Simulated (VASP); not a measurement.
# GeMo (P6_3/mmc) in VASP: further runs

Runs on GeMo. Level: PBE. Tasks: relaxation of cell and atoms.

All numbers are computed with VASP 6.6.1; they aren't measurements. Logs are shortened: lines on timing, memory, paths and dates and some standing lists are left out, and cuts for length are marked.

**1. The cell of the first run**

The structure is hexagonal, space group P6_3/mmc (No. 194). Conventional cell: a = 3.168 Å, b = 3.168 Å, c = 7.356 Å, α = 90.00°, β = 90.00°, γ = 120.00°. Ge (site symmetry -6m2) has 6 Mo at 2.59 Å and 6 Ge at 3.17 Å within 3.4 Å. Mo (site symmetry -3m) has 6 Ge at 2.59 Å and 6 Mo at 3.17 Å within 3.4 Å.

The cell was built from a structure type or drawn by symmetry, and may not be a known phase.

**2. Relaxation of cell and atoms, PBE**

File INCAR:

```
PREC = Accurate
ENCUT = 500
EDIFF = 1E-7
ISMEAR = 0
SIGMA = 0.1
LREAL = False
LASPH = True
NELM = 120
ALGO = Normal
ISIF = 3
LWAVE = False
LCHARG = False
GGA = PE
IBRION = 2
NSW = 100
EDIFFG = -0.01
GGA_COMPAT = False
NELMIN = 4
```

File KPOINTS:

```
regular mesh
0
Gamma
  18 18 6
```

File POSCAR:

```
GeMo
1.0
    3.1682571177      0.0000000000      0.0000000000
   -1.5841285589      2.7437911497      0.0000000000
    0.0000000000      0.0000000000      7.3556452714
Ge Mo
2 2
Direct
    0.3333333333      0.6666666667      0.2500000000
    0.6666666667      0.3333333333      0.7500000000
    0.0000000000      0.0000000000      0.0000000000
    0.0000000000      0.0000000000      0.5000000000
```

Potentials or basis: VASP PAW PBE potentials, release 64 (Ge_d, Mo_sv).

The run is started by

```console
> cat potpaw_PBE.64/Ge_d/POTCAR potpaw_PBE.64/Mo_sv/POTCAR > POTCAR
> mpirun -np 1 vasp_std > vasp.out
```

OUTCAR:

```text
PREC = Accurate
   ENCUT = 500
   EDIFF = 1E-7
   ISMEAR = 0
   LREAL = False
   LASPH = True
   NELM = 120
   ISIF = 3
   GGA = PE
   IBRION = 2
   NSW = 100
   EDIFFG = -0.01
   NELMIN = 4

 ion  position               nearest neighbor table
   1  0.333  0.667  0.250-   3 2.59   4 2.59   3 2.59   4 2.59   3 2.59   4 2.59
   2  0.667  0.333  0.750-   3 2.59   4 2.59   3 2.59   4 2.59   3 2.59   4 2.59
   3  0.000  0.000  0.000-   1 2.59   2 2.59   2 2.59   1 2.59   2 2.59   1 2.59
   4  0.000  0.000  0.500-   1 2.59   2 2.59   2 2.59   1 2.59   2 2.59   1 2.59

  LATTYP: Found a hexagonal cell.
 ALAT       =     3.1682571177
 C/A-ratio  =     2.3216692958

  Lattice vectors:

 A1 = (   3.1682571177,   0.0000000000,   0.0000000000)
 A2 = (  -1.5841285589,   2.7437911497,   0.0000000000)
 A3 = (   0.0000000000,   0.0000000000,   7.3556452714)

Analysis of symmetry for initial positions (statically):
=====================================================================
 Subroutine PRICEL returns:
 Original cell was already a primitive cell.

 Routine SETGRP: Setting up the symmetry group for a
 hexagonal supercell.

 Subroutine GETGRP returns: Found 24 space group operations
 (whereof 12 operations were pure point group operations)
 out of a pool of 24 trial point group operations.

The static configuration has the point symmetry D_3d.
 The point group associated with its full space group is D_6h.

Analysis of symmetry for dynamics (positions and initial velocities):
=====================================================================
 Subroutine PRICEL returns:
 Original cell was already a primitive cell.

 Routine SETGRP: Setting up the symmetry group for a
 hexagonal supercell.

 Subroutine GETGRP returns: Found 24 space group operations
 (whereof 12 operations were pure point group operations)
 out of a pool of 24 trial point group operations.

The dynamic configuration has the point symmetry D_3d.
 The point group associated with its full space group is D_6h.

 Subroutine INISYM returns: Found 24 space group operations
 (whereof 12 operations are pure point group operations),
 and found     1 'primitive' translations

----------------------------------------------------------------------------------------

                                     Primitive cell

  volume of cell :      63.9429

  direct lattice vectors                    reciprocal lattice vectors
     3.168257118  0.000000000  0.000000000     0.315630949  0.182229613  0.000000000
    -1.584128559  2.743791150  0.000000000     0.000000000  0.364459226  0.000000000
     0.000000000  0.000000000  7.355645271     0.000000000  0.000000000  0.135950003

  length of vectors
     3.168257118  3.168257118  7.355645271     0.364459226  0.364459226  0.135950003

  position of ions in fractional coordinates (direct lattice)
     0.333333333  0.666666667  0.250000000
     0.666666667  0.333333333  0.750000000
     0.000000000  0.000000000  0.000000000
     0.000000000  0.000000000  0.500000000

  ion indices of the primitive-cell ions
   primitive index   ion index
                 1           1
                 2           2
                 3           3
                 4           4

----------------------------------------------------------------------------------------

 KPOINTS: regular mesh

Automatic generation of k-mesh.
 Grid dimensions read from file:
 generate k-points for:   18   18    6

 Generating k-lattice:

  Cartesian coordinates                     Fractional coordinates (reciprocal lattice)
     0.017535053  0.010123867  0.000000000     0.055555556  0.000000000  0.000000000
     0.000000000  0.020247735  0.000000000     0.000000000  0.055555556  0.000000000
     0.000000000  0.000000000  0.022658334     0.000000000  0.000000000  0.166666667

  Length of vectors
     0.020247735  0.020247735  0.022658334

  Shift w.r.t. Gamma in fractional coordinates (k-lattice)
     0.000000000  0.000000000  0.000000000

 Subroutine IBZKPT returns following result:
 ===========================================

 Found    148 irreducible k-points:

 Following reciprocal coordinates:
            Coordinates               Weight
  0.000000  0.000000  0.000000      1.000000
  0.055556  0.000000  0.000000      6.000000
  0.111111  0.000000  0.000000      6.000000
  0.166667  0.000000  0.000000      6.000000
  0.222222  0.000000  0.000000      6.000000
  0.277778  0.000000  0.000000      6.000000
[... 16 lines left out ...]
  0.333333  0.111111  0.000000     12.000000
  0.388889  0.111111  0.000000     12.000000
 [... further k-points ...]
   k-points           NKPTS =    148   k-points in BZ     NKDIM =    148   number of bands    NBANDS=     33
   number of dos      NEDOS =    301   number of ions     NIONS =      4
   total plane-waves  NPLWV =  31104
   dimension x,y,z NGX =    24 NGY =   24 NGZ =   54
   dimension x,y,z NGXF=    48 NGYF=   48 NGZF=  108
   ions per type =               2   2
   NGX,Y,Z   is equivalent  to a cutoff of  12.59, 12.59, 12.20 a.u.
   NGXF,Y,Z  is equivalent  to a cutoff of  25.19, 25.19, 24.41 a.u.
 SYSTEM =  unknown system
   PREC   = accura    normal or accurate (medium, high low for compatibility)
   ISTART =      0    job   : 0-new  1-cont  2-samecut
   ICHARG =      2    charge: 1-file 2-atom 10-const
   ISPIN  =      1    spin polarized calculation?
   LNONCOLLINEAR =      F non collinear calculations
   LSORBIT =      F    spin-orbit coupling
   LASPH  =      T    aspherical Exc in radial PAW
   ENCUT  =  500.0 eV  36.75 Ry    6.06 a.u.   5.78  5.78 13.41*2*pi/ulx,y,z
   NELM   =    120;   NELMIN=  4; NELMDL= -5     # of ELM steps
   EDIFF  = 0.1E-06   stopping-criterion for ELM
   LREAL  =      F    real-space projection
   EDIFFG = -.1E-01   stopping-criterion for IOM
   NSW    =    100    number of steps for IOM
   IBRION =      2    ionic relax: 0-MD 1-quasi-New 2-CG
   NFREE  =      1    steps in history (QN), initial steepest desc. (CG)
   ISIF   =      3    stress and relaxation
   ISYM   =      2    0-nonsym 1-usesym 2-fastsym
   POTIM  = 0.5000    time-step for ionic-motion
   TEBEG  =    0.0;   TEEND  =   0.0 temperature during run
   PSTRESS=    0.0 pullay stress
   NELECT =      56.0000    total number of electrons
   NUPDOWN=      -1.0000    fix difference up-down
   EMIN   =  10.00;   EMAX   =-10.00  energy-range for DOS
   EFERMI =   0.00;   METHOD = LEGACY
   ISMEAR =     0;   SIGMA  =   0.10  broadening in eV -4-tet -1-fermi 0-gaus
   EFERMI_NEDOS =   21; number of points for ismear=-14 and -15
   IALGO  =     38    algorithm
   IMIX   =      4    mixing-type and parameters
     AMIX     =   0.40;   BMIX     =  1.00
     AMIX_MAG =   1.60;   BMIX_MAG =  1.00
  volume/ion in A,a.u.               =      15.99       107.88
  Fermi-wavevector in a.u.,A,eV,Ry     =   1.566295  2.959867 33.378880  2.453278
  Thomas-Fermi vector in A             =   2.668644
   LORBIT       =      0    0 simple, 1 ext, 2 COOP (PROOUT), +10 PAW based schemes
   GGA     = PE    functional components
   LHFCALC =     F    Hartree Fock is set to
   AEXX    =    0.0000 exact exchange contribution
   IVDW    =     0    specifies the selected vdW correction
   LEPSILON=     F    determine dielectric tensor
   LRPA    =     F    only Hartree local field effects (RPA)
 conjugate gradient relaxation of ions
 non-spin polarized calculation
 Gauss-broadening in eV      SIGMA  =   0.10
  energy-cutoff  :      500.00
  volume of cell :       63.94
 maximum number of plane-waves:      1638
 NGX is ok and might be reduce to    24
   NGX = 11   NGY = 11   NGZ = 27

--------------------------------------- Ionic step        1  -------------------------------------------

 number of electron      55.9999999 magnetization

 Free energy of the ion-electron system (eV)
  ---------------------------------------------------
  ext. energy  EPLUGINS =         0.00000000
  ---------------------------------------------------
  free energy    TOTEN  =       -31.07393026 eV

  energy without entropy =      -31.06135232  energy(sigma->0) =      -31.06764129

------------------------ aborting loop because EDIFF is reached ----------------------------------------

  FORCE on cell =-STRESS in cart. coord.  units (eV):
  Direction    XX          YY          ZZ          XY          YZ          ZX
  --------------------------------------------------------------------------------------
  -------------------------------------------------------------------------------------
  Total        0.3528383      0.3528383     -0.2569401     -0.0000000      0.0000000     -0.0000000
  in kB        8.8408502      8.8408502     -6.4379883     -0.0000000      0.0000000     -0.0000000
  external PRESSURE =       3.7479040 kB  Pullay stress =       0.0000000 kB
[... 289 lines left out ...]
  energy  without entropy=      -31.0675645024  energy(sigma->0) =      -31.07360531

--------------------------------------- Ionic step        9  -------------------------------------------

 number of electron      55.9999994 magnetization

 Free energy of the ion-electron system (eV)
  ---------------------------------------------------
  ext. energy  EPLUGINS =         0.00000000
  ---------------------------------------------------
  free energy    TOTEN  =       -31.07965739 eV

  energy without entropy =      -31.06758187  energy(sigma->0) =      -31.07361963

 E-fermi :   9.8332     XC(G=0): -12.6246

 val. band max:        9.8312942730   @ k =   0.0556   0.0000   0.1667
 cond. band min:       9.8362666423   @ k =   0.2222   0.1667   0.0000
 fundamental gap:      0.0049723693
 Fermi energy:         9.8332492438

 k-point     1 :       0.0000    0.0000    0.0000
  band No.  band energies     occupation
      1     -50.9422      2.00000
      2     -50.9384      2.00000
      3     -25.1697      2.00000
      4     -25.0833      2.00000
      5     -24.8789      2.00000
      6     -24.8789      2.00000
[... 853 lines left out ...]
     32      12.2803      0.00000
     33      13.1058      0.00000

 [... further k-points ...]
[... 5 lines left out ...]
  --------------------------------------------------------------------------------------
  -------------------------------------------------------------------------------------
  Total       -0.0193439     -0.0193439     -0.0069483      0.0000000      0.0000000      0.0000000
  in kB       -0.4817604     -0.4817604     -0.1730473      0.0000000      0.0000000      0.0000000
  external PRESSURE =      -0.3788560 kB  Pullay stress =       0.0000000 kB
[... 19 lines left out ...]
  FREE ENERGIE OF THE ION-ELECTRON SYSTEM (eV)
  ---------------------------------------------------
  free  energy   TOTEN  =       -31.0796573907 eV

  energy  without entropy=      -31.0675818692  energy(sigma->0) =      -31.07361963

 reached required accuracy - stopping structural energy minimisation
```

Run time: 17 min. Hardware: 1 thread of AMD EPYC 7R13 (Zen 3), shared host; peak memory 0.34 GiB.

What came out:

* Free energy: -31.0797 eV
* Relaxed volume: 16.08 Å³/atom
* Relaxed cell: a = 3.199 Å, b = 3.199 Å, c = 7.259 Å, α = 90.00°, β = 90.00°, γ = 120.00°
* Space group after relaxing (to 0.1 Å): P6_3/mmc (No. 194)
* Energy gained by relaxing: 1.4 meV/atom
* Ionic steps: 9
* Pressure after relaxing: 0.0 GPa
* Band gap on the k mesh: zero (bands 28 and 29 overlap by 0.64 eV)

The path:
```tsv
step	energy change (eV)	largest force (eV/Å)	pressure (GPa)	volume (Å³)
1	0.0000	0.0000	0.37	63.94
2	-0.0029	0.0000	-0.39	64.29
3	-0.0036	0.0000	-0.96	64.54
4	-0.0049	0.0000	-0.66	64.48
5	-0.0057	0.0000	-0.26	64.40
6	-0.0057	0.0000	-0.19	64.39
7	-0.0057	0.0000	-0.14	64.38
8	-0.0057	0.0000	-0.08	64.35
9	-0.0057	0.0000	-0.04	64.33
```

Final structure:
```
Ge Mo
1.0
     3.19905    0.00000    0.00000
    -1.59953    2.77046    0.00000
     0.00000    0.00000    7.25854
Ge Mo
2 2
Direct
  0.33333 0.66667 0.25000
  0.66667 0.33333 0.75000
  0.00000 0.00000 0.00000
  0.00000 0.00000 0.50000
```

Levels at points of the mesh, in eV from the Fermi level:
```
           k point  band 26  band 27  band 28  band 29  band 30  band 31
(0.00, 0.00, 0.00)    -0.71     0.01     0.01     0.01     0.26     0.83
(0.50, 0.00, 0.00)    -1.98    -1.22     0.25     1.19     2.13     2.20
(0.00, 0.00, 0.50)    -1.14    -0.12    -0.12     0.33     0.33     0.33
(0.50, 0.00, 0.50)    -1.69    -1.22    -1.22     2.16     2.16     2.33
```

**3. Relaxation of cell and atoms, PBE**

File INCAR:

```
SYSTEM = GeMo
ALGO = Normal
EDIFF = 1E-7
EDIFFG = -0.01
ENCUT = 500
GGA = PE
GGA_COMPAT = .False.
IBRION = 2
ISIF = 3
ISMEAR = 0
LASPH = .True.
LCHARG = .False.
LREAL = .False.
LWAVE = .False.
NELM = 120
NELMIN = 4
NSW = 100
PREC = Accurate
SIGMA = 0.1
```

File KPOINTS:

```
k-points
0
Gamma
  18 18 6
  0 0 0
```

POSCAR is that of step 2.

Potentials or basis: VASP PAW PBE potentials, release 64 (Ge_d, Mo_sv).

The run is started by

```console
> cat potpaw_PBE.64/Ge_d/POTCAR potpaw_PBE.64/Mo_sv/POTCAR > POTCAR
> mpirun -np 1 vasp_std > vasp.out
```

OUTCAR:

```text
SYSTEM = GeMo
   EDIFF = 1E-7
   EDIFFG = -0.01
   ENCUT = 500
   GGA = PE
   IBRION = 2
   ISIF = 3
   ISMEAR = 0
   LASPH = .True.
   LREAL = .False.
   NELM = 120
   NELMIN = 4
   NSW = 100
   PREC = Accurate

 ion  position               nearest neighbor table
   1  0.333  0.667  0.250-   3 2.59   4 2.59   3 2.59   4 2.59   3 2.59   4 2.59
   2  0.667  0.333  0.750-   3 2.59   4 2.59   3 2.59   4 2.59   3 2.59   4 2.59
   3  0.000  0.000  0.000-   1 2.59   2 2.59   2 2.59   1 2.59   2 2.59   1 2.59
   4  0.000  0.000  0.500-   1 2.59   2 2.59   2 2.59   1 2.59   2 2.59   1 2.59

  LATTYP: Found a hexagonal cell.
 ALAT       =     3.1682571177
 C/A-ratio  =     2.3216692958

  Lattice vectors:

 A1 = (   3.1682571177,   0.0000000000,   0.0000000000)
 A2 = (  -1.5841285589,   2.7437911497,   0.0000000000)
[... 487 lines left out ...]

 number of electron      55.9999994 magnetization

 Free energy of the ion-electron system (eV)
  ---------------------------------------------------
  ext. energy  EPLUGINS =         0.00000000
  ---------------------------------------------------
  free energy    TOTEN  =       -31.07965739 eV

  energy without entropy =      -31.06758187  energy(sigma->0) =      -31.07361963

 E-fermi :   9.8332     XC(G=0): -12.6246

 val. band max:        9.8312942730   @ k =   0.0556   0.0000   0.1667
 cond. band min:       9.8362666423   @ k =   0.2222   0.1667   0.0000
 fundamental gap:      0.0049723693
 Fermi energy:         9.8332492438

 k-point     1 :       0.0000    0.0000    0.0000
  band No.  band energies     occupation
      1     -50.9422      2.00000
      2     -50.9384      2.00000
      3     -25.1697      2.00000
      4     -25.0833      2.00000
      5     -24.8789      2.00000
      6     -24.8789      2.00000
[... 853 lines left out ...]
     32      12.2803      0.00000
     33      13.1058      0.00000

 [... further k-points ...]
[... 5 lines left out ...]
  --------------------------------------------------------------------------------------
  -------------------------------------------------------------------------------------
  Total       -0.0193439     -0.0193439     -0.0069483      0.0000000      0.0000000      0.0000000
  in kB       -0.4817604     -0.4817604     -0.1730473      0.0000000      0.0000000      0.0000000
  external PRESSURE =      -0.3788560 kB  Pullay stress =       0.0000000 kB
[... 19 lines left out ...]
  FREE ENERGIE OF THE ION-ELECTRON SYSTEM (eV)
  ---------------------------------------------------
  free  energy   TOTEN  =       -31.0796573907 eV

  energy  without entropy=      -31.0675818692  energy(sigma->0) =      -31.07361963

 reached required accuracy - stopping structural energy minimisation
```

OSZICAR:

```text
N       E                     dE             d eps       ncg     rms          rms(c)
DAV:   1     0.604785565057E+03    0.60479E+03   -0.28806E+04 12718   0.407E+03
DAV:   2     0.480021217597E+02   -0.55678E+03   -0.54733E+03 10120   0.839E+02
DAV:   3    -0.291060793539E+02   -0.77108E+02   -0.75780E+02 11411   0.209E+02
DAV:   4    -0.327211830145E+02   -0.36151E+01   -0.35512E+01 11422   0.460E+01
[... 79 lines left out ...]
DAV:   2    -0.310796739806E+02    0.92054E-04   -0.29172E-04 10761   0.139E-01    0.269E-02
DAV:   3    -0.310796599085E+02    0.14072E-04   -0.22078E-05 12830   0.529E-02    0.138E-02
DAV:   4    -0.310796568380E+02    0.30705E-05   -0.60416E-06 13255   0.209E-02    0.491E-03
DAV:   5    -0.310796573208E+02   -0.48283E-06   -0.64049E-07  9316   0.952E-03    0.102E-03
DAV:   6    -0.310796573907E+02   -0.69915E-07   -0.84711E-08  5122   0.331E-03
   9 F= -.31079657E+02 E0= -.31073620E+02  d E =-.450244E-04
```

CONTCAR:

```text
GeMo
   1.00000000000000
     3.1990545140042839   -0.0000000000005603   -0.0000000000000000
    -1.5995272570531129    2.7704624772716899    0.0000000000000000
    -0.0000000000000000    0.0000000000000000    7.2585408427918923
  Ge              Mo
     2     2
Direct
     0.3333333332999970    0.6666666667000030    0.2500000000000000
     0.6666666667000030    0.3333333332999970    0.7500000000000000
     0.0000000000000000    0.0000000000000000    0.0000000000000000
     0.0000000000000000    0.0000000000000000    0.5000000000000000

  0.00000000E+00  0.00000000E+00  0.00000000E+00
  0.00000000E+00  0.00000000E+00  0.00000000E+00
  0.00000000E+00  0.00000000E+00  0.00000000E+00
  0.00000000E+00  0.00000000E+00  0.00000000E+00
```

Run time: 17 min. Hardware: 1 thread of AMD EPYC 7R13 (Zen 3), shared host; peak memory 0.34 GiB.

Results:

```yaml
Free_energy: -31.0797 eV
Relaxed_volume: 16.08 Å³/atom
Relaxed_cell: a = 3.199 Å, b = 3.199 Å, c = 7.259 Å, α = 90.00°, β = 90.00°, γ = 120.00°
Space_group_after_relaxing_to_0.1_Å: P6_3/mmc (No. 194)
Energy_gained_by_relaxing: 1.4 meV/atom
Ionic_steps: 9
Pressure_after_relaxing: 0.0 GPa
Band_gap_on_the_k_mesh: zero (bands 28 and 29 overlap by 0.64 eV)
```

The path:
| step | energy change (eV) | largest force (eV/Å) | pressure (GPa) | volume (Å³) |
| --- | --- | --- | --- | --- |
| 1 | 0.0000 | 0.0000 | 0.37 | 63.94 |
| 2 | -0.0029 | 0.0000 | -0.39 | 64.29 |
| 3 | -0.0036 | 0.0000 | -0.96 | 64.54 |
| 4 | -0.0049 | 0.0000 | -0.66 | 64.48 |
| 5 | -0.0057 | 0.0000 | -0.26 | 64.40 |
| 6 | -0.0057 | 0.0000 | -0.19 | 64.39 |
| 7 | -0.0057 | 0.0000 | -0.14 | 64.38 |
| 8 | -0.0057 | 0.0000 | -0.08 | 64.35 |
| 9 | -0.0057 | 0.0000 | -0.04 | 64.33 |

Final structure:
```
CELL_PARAMETERS angstrom
3.19905 0.00000 0.00000
-1.59953 2.77046 0.00000
0.00000 0.00000 7.25854
ATOMIC_POSITIONS crystal
Ge 0.33333 0.66667 0.25000
Ge 0.66667 0.33333 0.75000
Mo 0.00000 0.00000 0.00000
Mo 0.00000 0.00000 0.50000
```
